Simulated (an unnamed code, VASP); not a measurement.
# GeSb2Te4 in VASP and in the unnamed code

```
CELL_PARAMETERS angstrom
2.16287 1.24874 13.15517
-2.16287 1.24874 13.15517
0.00000 -2.49747 13.15517
ATOMIC_POSITIONS crystal
Ge 0.00000 0.00000 0.00000
Sb 0.14077 0.14077 0.14077
Sb 0.85923 0.85923 0.85923
Te 0.43003 0.43003 0.43003
Te 0.56997 0.56997 0.56997
Te 0.29181 0.29181 0.29181
Te 0.70819 0.70819 0.70819
```

Alike in both runs: functional PBE; k mesh 12 × 12 × 12; occupations gaussian, width 0.1 eV; no spin polarisation.

The unnamed code relaxed the structure, and its values are those at the end. VASP's run is a single point on that final structure, the one shown.

```csv
,VASP,unnamed code
version,VASP 6.6.1,unnamed code
potentials or method,"VASP PAW PBE potentials, release 64 (Ge_d, Sb, Te)","scalar-relativistic, plane waves, PAW"
plane-wave cutoff (eV),520,420
valence electrons in the cell,48,108
```

VASP gave:

```
gap on the k mesh at the Fermi level (eV) : none
pressure (GPa)                            : 0.0
rms of the force components (eV/Å)        : 0.010
```

Estimate the unnamed code's values.

gap on the k mesh at the Fermi level (eV): none; pressure (GPa): 0.0; rms of the force components (eV/Å): 0.004.

A gap of «none» marks a metal or a gap that the smearing closes. With one functional, cell and mesh, what is left measures potentials, basis and numerics. VASP's potentials hold 48 valence electrons a cell and the unnamed code's 108, so a difference there can come from the potentials and not from the codes.

Spin-orbit coupling is off throughout.

Time and hardware:

|  | VASP | unnamed code |
| --- | --- | --- |
| wall time | not given | 194 s |
| run on | 1 core | 4 threads |
| processor | Intel Xeon 6975P-C (Granite Rapids) | AMD EPYC 7R43 (Zen 3) |
| launch command | `mpirun -np 1 vasp_std > vasp.out` | `dft run input.yaml --threads 4 --pin off --max-ram 10240MiB --backend cpu --events-out ev --progress --plain --runs-dir out` |

Each time is that of a single run on a shared host, so it is rough. The unnamed code's time covers its whole relaxation, of 4 steps. The unnamed code was a development build. These times show the scale of the cost.
